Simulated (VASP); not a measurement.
# Co (Pm-3m) in VASP: notebook

Co is run at these levels: PBEsol; tasks: single point.

All numbers are computed with VASP 6.6.1; they aren't measurements. Logs are shortened: lines on timing, memory, paths and dates and some standing lists are left out, and cuts for length are marked.

**1. The cell of the first run**

It takes space group Pm-3m (No. 221, cubic). The conventional cell has a = 2.250 Å, b = 2.250 Å, c = 2.250 Å, α = 90.00°, β = 90.00°, γ = 90.00°. Co (site symmetry m-3m) has 6 Co at 2.25 Å within 3.0 Å.

**2. Single point, PBEsol**

The input, INCAR:

```
PREC = Accurate
ENCUT = 520
EDIFF = 1E-6
ISMEAR = -1
SIGMA = 0.1
LREAL = False
LASPH = True
NELM = 80
ALGO = Normal
ISIF = 2
LWAVE = False
LCHARG = True
GGA = PS
LELF = True
LVHAR = True
NBANDS = 10
```

The input, KPOINTS:

```
regular mesh
0
Gamma
  14 14 14
```

The input, POSCAR:

```
Co
1.0
    2.2498441333      0.0000000000      0.0000000000
    0.0000000000      2.2498441333      0.0000000000
    0.0000000000      0.0000000000      2.2498441333
Co
1
Direct
    0.0000000000      0.0000000000      0.0000000000
```

Potentials or basis: VASP PAW PBE potentials, release 64 (Co).

Launch:

```console
> cat potpaw_PBE.64/Co/POTCAR > POTCAR
> mpirun -np 1 vasp_std > vasp.out
```

OUTCAR:

```text
PREC = Accurate
   ENCUT = 520
   EDIFF = 1E-6
   ISMEAR = -1
   LREAL = False
   LASPH = True
   NELM = 80
   ISIF = 2
   GGA = PS

 ion  position               nearest neighbor table
   1  0.000  0.000  0.000-

  LATTYP: Found a simple cubic cell.
 ALAT       =     2.2498441333

  Lattice vectors:

 A1 = (   2.2498441333,   0.0000000000,   0.0000000000)
 A2 = (   0.0000000000,   2.2498441333,   0.0000000000)
 A3 = (   0.0000000000,   0.0000000000,   2.2498441333)

Analysis of symmetry for initial positions (statically):
=====================================================================
 Subroutine PRICEL returns:
 Original cell was already a primitive cell.

 Routine SETGRP: Setting up the symmetry group for a
 simple cubic supercell.

 Subroutine GETGRP returns: Found 48 space group operations
 (whereof 48 operations were pure point group operations)
 out of a pool of 48 trial point group operations.

The static configuration has the point symmetry O_h .

Analysis of symmetry for dynamics (positions and initial velocities):
=====================================================================
 Subroutine PRICEL returns:
 Original cell was already a primitive cell.

 Routine SETGRP: Setting up the symmetry group for a
 simple cubic supercell.

 Subroutine GETGRP returns: Found 48 space group operations
 (whereof 48 operations were pure point group operations)
 out of a pool of 48 trial point group operations.

The dynamic configuration has the point symmetry O_h .

 Subroutine INISYM returns: Found 48 space group operations
 (whereof 48 operations are pure point group operations),
 and found     1 'primitive' translations

----------------------------------------------------------------------------------------

                                     Primitive cell

  volume of cell :      11.3883

  direct lattice vectors                    reciprocal lattice vectors
     2.249844133  0.000000000  0.000000000     0.444475235  0.000000000  0.000000000
     0.000000000  2.249844133  0.000000000     0.000000000  0.444475235  0.000000000
     0.000000000  0.000000000  2.249844133     0.000000000  0.000000000  0.444475235

  length of vectors
     2.249844133  2.249844133  2.249844133     0.444475235  0.444475235  0.444475235

[... 74 lines left out ...]
   LSORBIT =      F    spin-orbit coupling
   LASPH  =      T    aspherical Exc in radial PAW
   ENCUT  =  520.0 eV  38.22 Ry    6.18 a.u.   4.18  4.18  4.18*2*pi/ulx,y,z
   NELM   =     80;   NELMIN=  2; NELMDL= -5     # of ELM steps
   EDIFF  = 0.1E-05   stopping-criterion for ELM
   LREAL  =      F    real-space projection
   EDIFFG = 0.1E-04   stopping-criterion for IOM
   NSW    =      0    number of steps for IOM
   IBRION =     -1    ionic relax: 0-MD 1-quasi-New 2-CG
   NFREE  =      0    steps in history (QN), initial steepest desc. (CG)
   ISIF   =      2    stress and relaxation
   ISYM   =      2    0-nonsym 1-usesym 2-fastsym
   POTIM  = 0.5000    time-step for ionic-motion
   TEBEG  =    0.0;   TEEND  =   0.0 temperature during run
   PSTRESS=    0.0 pullay stress
   NELECT =       9.0000    total number of electrons
   NUPDOWN=      -1.0000    fix difference up-down
   EMIN   =  10.00;   EMAX   =-10.00  energy-range for DOS
   EFERMI =   0.00;   METHOD = LEGACY
   ISMEAR =    -1;   SIGMA  =   0.10  broadening in eV -4-tet -1-fermi 0-gaus
   EFERMI_NEDOS =   21; number of points for ismear=-14 and -15
   IALGO  =     38    algorithm
   IMIX   =      4    mixing-type and parameters
     AMIX     =   0.40;   BMIX     =  1.00
     AMIX_MAG =   1.60;   BMIX_MAG =  1.00
  volume/ion in A,a.u.               =      11.39        76.85
  Fermi-wavevector in a.u.,A,eV,Ry     =   1.513573  2.860237 31.169611  2.290902
  Thomas-Fermi vector in A             =   2.623346
   LORBIT       =      0    0 simple, 1 ext, 2 COOP (PROOUT), +10 PAW based schemes
   GGA     = PS    functional components
   LHFCALC =     F    Hartree Fock is set to
   AEXX    =    0.0000 exact exchange contribution
   IVDW    =     0    specifies the selected vdW correction
   LEPSILON=     F    determine dielectric tensor
   LRPA    =     F    only Hartree local field effects (RPA)
 non-spin polarized calculation
  energy-cutoff  :      520.00
  volume of cell :       11.39
 maximum number of plane-waves:       320
 NGX is ok and might be reduce to    18
   NGX =  9   NGY =  9   NGZ =  9

 number of electron       8.9999989 magnetization

 Free energy of the ion-electron system (eV)
  ---------------------------------------------------
  ext. energy  EPLUGINS =         0.00000000
  ---------------------------------------------------
  free energy    TOTEN  =        -6.73158345 eV

  energy without entropy =       -6.64413292  energy(sigma->0) =       -6.68785818

 E-fermi :   9.4192     XC(G=0): -13.2041

 val. band max:        9.4104180948   @ k =   0.3571   0.2143   0.0714
 cond. band min:       9.4299811154   @ k =   0.2857   0.2143   0.0714
 fundamental gap:      0.0195630206
 Fermi energy:         9.4192096484

 k-point     1 :       0.0000    0.0000    0.0000
  band No.  band energies     occupation
      1       0.8760      2.00000
      2       5.5828      2.00000
      3       5.5828      2.00000
      4       9.9393      0.01096
      5       9.9393      0.01096
      6       9.9393      0.01096
      7      30.1960      0.00000
      8      30.1960      0.00000
      9      30.1960      0.00000
     10      34.4024      0.00000
[... 287 lines left out ...]
 k-point    24 :       0.3571    0.2143    0.0000
  band No.  band energies     occupation
      1       5.0372      2.00000
      2       6.3632      2.00000
      3       7.4397      2.00000
      4       8.8657      1.99214
      5       9.4982      0.62445
      6       9.5200      0.53492
      7      17.8530      0.00000
      8      26.1703      0.00000
      9      33.9603      0.00000
     10      36.8351      0.00000

 [... further k-points ...]
[... 5 lines left out ...]
  --------------------------------------------------------------------------------------
  -------------------------------------------------------------------------------------
  Total       -0.0684119     -0.0684119     -0.0684119     -0.0000000      0.0000000     -0.0000000
  in kB       -9.6246462     -9.6246462     -9.6246462     -0.0000000      0.0000000     -0.0000000
  external PRESSURE =      -9.6246462 kB  Pullay stress =       0.0000000 kB

 VOLUME and BASIS-vectors are now :
 -----------------------------------------------------------------------------
  energy-cutoff  :      520.00
  volume of cell :       11.39
      direct lattice vectors                 reciprocal lattice vectors
     2.249844133  0.000000000  0.000000000     0.444475235  0.000000000  0.000000000
     0.000000000  2.249844133  0.000000000     0.000000000  0.444475235  0.000000000
     0.000000000  0.000000000  2.249844133     0.000000000  0.000000000  0.444475235

 POSITION                                       TOTAL-FORCE (eV/Angst)
 -----------------------------------------------------------------------------------
      0.00000      0.00000      0.00000         0.000000      0.000000      0.000000
 -----------------------------------------------------------------------------------
    total drift:                                0.000000      0.000000     -0.000000

  FREE ENERGIE OF THE ION-ELECTRON SYSTEM (eV)
  ---------------------------------------------------
  free  energy   TOTEN  =        -6.7315834477 eV

  energy  without entropy=       -6.6441329211  energy(sigma->0) =       -6.68785818
```

stdout:

```text
POSCAR found type information on POSCAR Co
 POSCAR found :  1 types and       1 ions
 scaLAPACK will be used
 -----------------------------------------------------------------------------
|                                                                             |
|                                                                             |
|     You enforced a specific xc type in the INCAR file but a different       |
|     I HOPE YOU KNOW WHAT YOU ARE DOING!                                     |
|                                                                             |
 -----------------------------------------------------------------------------

 LDA part: xc-table for (Slater+PW92), standard interpolation
 POSCAR, INCAR and KPOINTS ok, starting setup
 FFT: planning ... GRIDC
 FFT: planning ... GRID_SOFT
 FFT: planning ... GRID
 WAVECAR not read
 entering main loop
```

Wall time 28 s (1 thread of AMD EPYC 7R13, shared host); peak memory 0.1 GiB.

Results:

- Free energy: -6.7316 eV
- Pressure: -1.0 GPa

Caveat: the PAW data sets were made with another functional, which shifts forces and pressure a little; the run has no spin polarisation.

(Continued in part 2 of 2.)
